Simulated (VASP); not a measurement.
# BAs (I-4m2) in VASP: further runs, part 2 of 2

VASP 6.6.1.

## Step 4: Single point, r2SCAN (strain +0.040 along x and y, +0.000 along z)

POSCAR reads:

```
BAs
1.0
    0.0000000000      2.4875938840      2.3919171962
    2.4875938840      0.0000000000      2.3919171962
    2.4875938840      2.4875938840      0.0000000000
B As
1 1
Direct
    0.0000000000      0.0000000000      0.0000000000
    0.7500000000      0.7500000000      0.7500000000
```

INCAR.step1 reads:

```
SYSTEM = BAs
PREC = Accurate
ENCUT = 520
ISMEAR = 0
SIGMA = 0.05
LREAL = .False.
LASPH = .True.
NELM = 60
NBANDS = 11
GGA = PE
ALGO = Normal
EDIFF = 1E-4
LWAVE = .True.
LCHARG = .False.
```

INCAR.step2 reads:

```
SYSTEM = BAs
PREC = Accurate
ENCUT = 520
EDIFF = 1E-6
ISMEAR = 0
SIGMA = 0.05
LREAL = .False.
LASPH = .True.
NELM = 60
ALGO = Normal
ISIF = 2
LWAVE = .False.
LCHARG = .False.
METAGGA = R2SCAN
LMIXTAU = .True.
NBANDS = 11
ISTART = 1
```

KPOINTS reads:

```
Automatic mesh
0
Gamma
  10 10 10
  0 0 0
```

Potentials or basis: VASP PAW PBE potentials, release 64 (B, As).

The run is started by

```
cat potpaw_PBE.64/B/POTCAR potpaw_PBE.64/As/POTCAR > POTCAR
cp INCAR.step1 INCAR
mpirun -np 1 vasp_std > vasp.out
cp INCAR.step2 INCAR
mpirun -np 1 vasp_std > vasp.out
```

OUTCAR:

```text
SYSTEM = BAs
   PREC = Accurate
   ENCUT = 520
   EDIFF = 1E-6
   ISMEAR = 0
   LREAL = .False.
   LASPH = .True.
   NELM = 60
   ISIF = 2
   METAGGA = R2SCAN
   ISTART = 1

 ion  position               nearest neighbor table
   1  0.000  0.000  0.000-   2 2.13   2 2.13   2 2.13   2 2.13
   2  0.750  0.750  0.750-   1 2.13   1 2.13   1 2.13   1 2.13

  LATTYP: Found a body centered tetragonal cell.
 ALAT       =     3.5179890084
 C/A-ratio  =     1.3598207331

  Lattice vectors:

 A1 = (   0.0000000000,  -2.4875938840,  -2.3919171962)
 A2 = (   0.0000000000,   2.4875938840,  -2.3919171962)
 A3 = (   2.4875938840,   0.0000000000,   2.3919171962)

Analysis of symmetry for initial positions (statically):
=====================================================================
 Subroutine PRICEL returns:
 Original cell was already a primitive cell.

 Routine SETGRP: Setting up the symmetry group for a
 body centered tetragonal supercell.

 Subroutine GETGRP returns: Found  8 space group operations
 (whereof  8 operations were pure point group operations)
 out of a pool of 16 trial point group operations.

The static configuration has the point symmetry D_2d.

Analysis of symmetry for dynamics (positions and initial velocities):
=====================================================================
 Subroutine PRICEL returns:
 Original cell was already a primitive cell.

 Routine SETGRP: Setting up the symmetry group for a
 body centered tetragonal supercell.

 Subroutine GETGRP returns: Found  8 space group operations
 (whereof  8 operations were pure point group operations)
 out of a pool of 16 trial point group operations.

The dynamic configuration has the point symmetry D_2d.

 Subroutine INISYM returns: Found  8 space group operations
 (whereof  8 operations are pure point group operations),
 and found     1 'primitive' translations

----------------------------------------------------------------------------------------

                                     Primitive cell

  volume of cell :      29.6030

  direct lattice vectors                    reciprocal lattice vectors
     0.000000000  2.487593884  2.391917196    -0.200997439  0.200997439  0.209037337
     2.487593884  0.000000000  2.391917196     0.200997439 -0.200997439  0.209037337
     2.487593884  2.487593884  0.000000000     0.200997439  0.200997439 -0.209037337

  length of vectors
     3.450998581  3.450998581  3.517989008     0.352840685  0.352840685  0.352840685

  position of ions in fractional coordinates (direct lattice)
     0.000000000  0.000000000  0.000000000
     0.750000000  0.750000000  0.750000000

  ion indices of the primitive-cell ions
   primitive index   ion index
                 1           1
                 2           2

----------------------------------------------------------------------------------------

 KPOINTS: Automatic mesh

Automatic generation of k-mesh.
 Grid dimensions read from file:
 generate k-points for:   10   10   10

 Generating k-lattice:

  Cartesian coordinates                     Fractional coordinates (reciprocal lattice)
    -0.020099744  0.020099744  0.020903734     0.100000000  0.000000000  0.000000000
     0.020099744 -0.020099744  0.020903734     0.000000000  0.100000000  0.000000000
[... 39 lines left out ...]
 [... further k-points ...]
   k-points           NKPTS =    102   k-points in BZ     NKDIM =    102   number of bands    NBANDS=     11
   number of dos      NEDOS =    301   number of ions     NIONS =      2
   total plane-waves  NPLWV =  21952
   dimension x,y,z NGX =    28 NGY =   28 NGZ =   28
   dimension x,y,z NGXF=    56 NGYF=   56 NGZF=   56
   ions per type =               1   1
   NGX,Y,Z   is equivalent  to a cutoff of  13.49, 13.49, 13.23 a.u.
   NGXF,Y,Z  is equivalent  to a cutoff of  26.98, 26.98, 26.46 a.u.
 SYSTEM =  BAs
   PREC   = accura    normal or accurate (medium, high low for compatibility)
   ISTART =      1    job   : 0-new  1-cont  2-samecut
   ICHARG =      0    charge: 1-file 2-atom 10-const
   ISPIN  =      1    spin polarized calculation?
   LNONCOLLINEAR =      F non collinear calculations
   LSORBIT =      F    spin-orbit coupling
   LASPH  =      T    aspherical Exc in radial PAW
   ENCUT  =  520.0 eV  38.22 Ry    6.18 a.u.   6.42  6.42  6.54*2*pi/ulx,y,z
   NELM   =     60;   NELMIN=  2; NELMDL=  0     # of ELM steps
   EDIFF  = 0.1E-05   stopping-criterion for ELM
   LREAL  =      F    real-space projection
   EDIFFG = 0.1E-04   stopping-criterion for IOM
   NSW    =      0    number of steps for IOM
   IBRION =     -1    ionic relax: 0-MD 1-quasi-New 2-CG
   NFREE  =      0    steps in history (QN), initial steepest desc. (CG)
   ISIF   =      2    stress and relaxation
   ISYM   =      2    0-nonsym 1-usesym 2-fastsym
   POTIM  = 0.5000    time-step for ionic-motion
   TEBEG  =    0.0;   TEEND  =   0.0 temperature during run
   PSTRESS=    0.0 pullay stress
   NELECT =       8.0000    total number of electrons
   NUPDOWN=      -1.0000    fix difference up-down
   EMIN   =  10.00;   EMAX   =-10.00  energy-range for DOS
   EFERMI =   0.00;   METHOD = LEGACY
   ISMEAR =     0;   SIGMA  =   0.05  broadening in eV -4-tet -1-fermi 0-gaus
   EFERMI_NEDOS =   21; number of points for ismear=-14 and -15
   IALGO  =     38    algorithm
   IMIX   =      4    mixing-type and parameters
     AMIX     =   0.40;   BMIX     =  1.00
     AMIX_MAG =   1.60;   BMIX_MAG =  1.00
  volume/ion in A,a.u.               =      14.80        99.89
  Fermi-wavevector in a.u.,A,eV,Ry     =   1.058424  2.000132 15.242089  1.120262
  Thomas-Fermi vector in A             =   2.193733
   LORBIT       =      0    0 simple, 1 ext, 2 COOP (PROOUT), +10 PAW based schemes
   METAGGA = R2SCAN    functional components
   LHFCALC =     F    Hartree Fock is set to
   AEXX    =    0.0000 exact exchange contribution
   IVDW    =     0    specifies the selected vdW correction
   LEPSILON=     F    determine dielectric tensor
   LRPA    =     F    only Hartree local field effects (RPA)
 non-spin polarized calculation
 Gauss-broadening in eV      SIGMA  =   0.05
  energy-cutoff  :      520.00
  volume of cell :       29.60
 maximum number of plane-waves:       829
 NGX is ok and might be reduce to    28

 number of electron       8.0000000 magnetization

 Free energy of the ion-electron system (eV)
  ---------------------------------------------------
  ext. energy  EPLUGINS =         0.00000000
  ---------------------------------------------------
  free energy    TOTEN  =       -22.17016224 eV

  energy without entropy =      -22.17016224  energy(sigma->0) =      -22.17016224

 E-fermi :   5.6362     XC(G=0): -10.7640

 val. band max:        5.3759999220   @ k =   0.0000   0.0000   0.0000
 cond. band min:       6.2493175783   @ k =   0.4000   0.4000   0.0000
 fundamental gap:      0.8733176563
 Fermi energy:         5.6361659559

 k-point     1 :       0.0000    0.0000    0.0000
  band No.  band energies     occupation
      1     -10.2672      2.00000
      2       5.0087      2.00000
      3       5.0087      2.00000
      4       5.3760      2.00000
      5       8.3149      0.00000
      6       8.5886      0.00000
      7       8.5886      0.00000
      8       9.1846      0.00000
      9      15.0854      0.00000
     10      17.7483      0.00000
     11      18.6833      0.00000
[... 309 lines left out ...]
 k-point    24 :       0.4000    0.3000    0.0000
  band No.  band energies     occupation
      1      -7.5955      2.00000
      2      -1.3056      2.00000
      3       1.1952      2.00000
      4       1.5407      2.00000
      5       6.7471      0.00000
      6       8.5961      0.00000
      7      14.0061      0.00000
      8      14.2018      0.00000
      9      17.5554      0.00000
     10      20.9833      0.00000
     11      21.0597      0.00000

 [... further k-points ...]

------------------------ aborting loop because EDIFF is reached ----------------------------------------

  FORCE on cell =-STRESS in cart. coord.  units (eV):
  Direction    XX          YY          ZZ          XY          YZ          ZX
  --------------------------------------------------------------------------------------
  -------------------------------------------------------------------------------------
  Total       -2.1871693     -2.1871693     -0.7807143      0.0000000      0.0000000      0.0000000
  in kB     -118.3744240   -118.3744240    -42.2539774      0.0000000      0.0000000      0.0000000
  external PRESSURE =     -93.0009418 kB  Pullay stress =       0.0000000 kB

 VOLUME and BASIS-vectors are now :
 -----------------------------------------------------------------------------
  energy-cutoff  :      520.00
  volume of cell :       29.60
      direct lattice vectors                 reciprocal lattice vectors
     0.000000000  2.487593884  2.391917196    -0.200997439  0.200997439  0.209037337
     2.487593884  0.000000000  2.391917196     0.200997439 -0.200997439  0.209037337
     2.487593884  2.487593884  0.000000000     0.200997439  0.200997439 -0.209037337

 POSITION                                       TOTAL-FORCE (eV/Angst)
 -----------------------------------------------------------------------------------
      0.00000      0.00000      0.00000        -0.000000     -0.000000      0.000000
      3.73139      3.73139      3.58788         0.000000      0.000000     -0.000000
 -----------------------------------------------------------------------------------
    total drift:                               -0.000000     -0.000000      0.000000

  FREE ENERGIE OF THE ION-ELECTRON SYSTEM (eV)
  ---------------------------------------------------
  free  energy   TOTEN  =       -22.1701622415 eV

  energy  without entropy=      -22.1701622415  energy(sigma->0) =      -22.17016224
```

OSZICAR.step1:

```text
N       E                     dE             d eps       ncg     rms          rms(c)
DAV:   1     0.121993396469E+02    0.12199E+02   -0.37654E+03  2244   0.639E+02
DAV:   2    -0.110774913105E+02   -0.23277E+02   -0.22249E+02  2927   0.100E+02
DAV:   3    -0.118466541351E+02   -0.76916E+00   -0.76730E+00  2860   0.173E+01
DAV:   4    -0.118489148072E+02   -0.22607E-02   -0.22606E-02  2472   0.106E+00
DAV:   5    -0.118489187655E+02   -0.39583E-05   -0.39583E-05  2681   0.488E-02    0.437E+00
DAV:   6    -0.114059928338E+02    0.44293E+00   -0.13435E+00  2379   0.448E+00    0.214E+00
DAV:   7    -0.113645838214E+02    0.41409E-01   -0.13555E-01  2629   0.184E+00    0.919E-01
DAV:   8    -0.113589846791E+02    0.55991E-02   -0.18148E-02  2514   0.752E-01    0.902E-02
DAV:   9    -0.113592816723E+02   -0.29699E-03   -0.80981E-04  2535   0.155E-01    0.503E-02
DAV:  10    -0.113594413992E+02   -0.15973E-03   -0.19607E-04  2359   0.844E-02    0.114E-02
DAV:  11    -0.113594477631E+02   -0.63639E-05   -0.59029E-06  1164   0.163E-02
   1 F= -.11359448E+02 E0= -.11359448E+02  d E =-.380042E-15
```

Wall time 2 min (1 thread of AMD EPYC 7R13 (Zen 3), shared host); peak memory 0.16 GiB.

What came out:

- Free energy: -22.1702 eV
- Pressure: -9.3 GPa
- Band gap on the k mesh: 0.87 eV (least direct gap 2.94 eV)

Caveat: the cell differs from its parent crystal (strain +0.040 along x and y, +0.000 along z); the stress differs along the axes, from -12 to -4 GPa; the PAW data sets were made with another functional, which shifts forces and pressure a little. A k mesh can miss the band edges.

## Step 5: The runs side by side

| cell | gap on the mesh (eV) | pressure (GPa) |
| --- | --- | --- |
| a = 3.393, b = 3.393, c = 3.653 Å, angles 57.4, 57.4, 65.1°, 2 atoms | none | -8.6 |
| a = 3.521, b = 3.521, c = 3.383 Å, angles 61.3, 61.3, 57.4°, 2 atoms | 0.87 | -9.1 |
| a = 3.451, b = 3.451, c = 3.518 Å, angles 59.4, 59.4, 61.3°, 2 atoms | 0.87 | -9.3 |

Alike in all rows: task single point; level r2SCAN; potentials or basis VASP PAW PBE potentials, release 64 (B, As); no spin polarisation; k mesh 10 × 10 × 10; cutoff (eV) 520; smearing gaussian 0.05 eV.

Caveats: the PAW data sets were made with another functional, which shifts forces and pressure a little; the stress differs along the axes, from -17 to 8 GPa (at least some runs); semilocal functionals underestimate gaps, and a narrow one can read as zero (at least some runs); the stress differs along the axes, from -21 to -3 GPa (at least some runs); the stress differs along the axes, from -12 to -4 GPa (at least some runs).

Absolute energies hang on the potentials; compare differences alone.

The gap in the log of VASP goes by the Fermi energy; the results here count the filled bands.